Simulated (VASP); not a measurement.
## TaAs: single point with PBEsol+U

TaAs:

```
Ta As
1.0
    -1.72181    1.72181    5.86794
     1.72181   -1.72181    5.86794
     1.72181    1.72181   -5.86794
Ta As
2 2
Direct
  0.49997 0.49997 0.00000
  0.24997 0.74997 0.50000
  0.08263 0.08263 0.00000
  0.83263 0.33263 0.50000
```

```yaml
Program: VASP 6.6.1
Task: single point
Functional: PBEsol
Potentials_or_basis: VASP PAW PBE potentials, release 64 (Ta_pv, As)
Cutoff: 520 eV
k_mesh: 11 × 11 × 11
Occupations: fermi-dirac, width 0.05 eV
Spin: no spin polarisation
Hubbard_terms: Ta d U = 5.0 eV
```

The pressure is 4.9 GPa and the largest force is 0.024 eV/Å.

Forces on the atoms (eV/Å):
```
Ta   0.000  0.000  0.024
Ta   0.000  0.000  0.024
As   0.000  0.000 -0.024
As   0.000  0.000 -0.024
```

Stress tensor (GPa, compression positive):
```
5.40 0.00 0.00
0.00 5.40 0.00
0.00 0.00 3.97
```

Levels at points of the mesh, in eV from the Fermi level:
```tsv
k point	band 13	band 14	band 15	band 16	band 17	band 18	band 19	band 20
(0.00, 0.00, 0.00)	-2.43	-2.03	-1.84	-1.84	1.00	1.69	2.15	2.96
```

Eigenvalues of the final occupation matrices:
| site | spin | trace | eigenvalues |
| --- | --- | --- | --- |
| site 1 d | 1 | 1.11 | 0.20 0.22 0.22 0.23 0.23 |
| site 1 d | 2 | 1.11 | 0.20 0.22 0.22 0.23 0.23 |
| site 2 d | 1 | 1.11 | 0.20 0.22 0.22 0.23 0.23 |
| site 2 d | 2 | 1.11 | 0.20 0.22 0.22 0.23 0.23 |

Wall time 3.7 min on 1 thread of Intel(R) Xeon(R) 6975P-C (Granite Rapids) (shared host), peak memory 0.44 GiB.

Caveat: the PAW data sets were made with another functional, which shifts forces and pressure a little; spin-orbit coupling is left out, which moves the levels of the heavy elements; U without spin polarisation on a metal has little footing; the U is typed as a test and isn't derived for this compound.
